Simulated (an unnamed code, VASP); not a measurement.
**N: VASP beside the unnamed code**

```xyz
2
Lattice="9.0000 0.0000 0.0000 0.0000 9.5000 0.0000 0.0000 0.0000 10.0000" Properties=species:S:1:pos:R:3 pbc="T T T"
N     4.5000    4.7500    4.4500
N     4.5000    4.7500    5.5500
```

Alike in both runs: functional PBEsol; k mesh 1 × 1 × 1; no spin polarisation.

The unnamed code relaxed the structure, and its values are those at the end. VASP's run is a single point on that final structure, the one shown.

|  | VASP | unnamed code |
| --- | --- | --- |
| version | VASP 6.6.1 | unnamed code |
| potentials or method | VASP PAW PBE potentials, release 64 (N), cutoff 520 eV | plane waves, PAW |
| occupations | methfessel-paxton of order 1, width 0.05 eV | cold, width 0.05 eV |
| valence electrons in the cell | 10 | 10 |

```csv
,VASP,unnamed code,unnamed code less VASP
rms of the force components (eV/Å),1.081,0.005,-1.0760
```

VASP's potentials were made for PBE, not for PBEsol. The unnamed code's warnings: stress scf threshold loose.

Noted on VASP's run: the standard files for N, O and F lose accuracy on very short bonds.
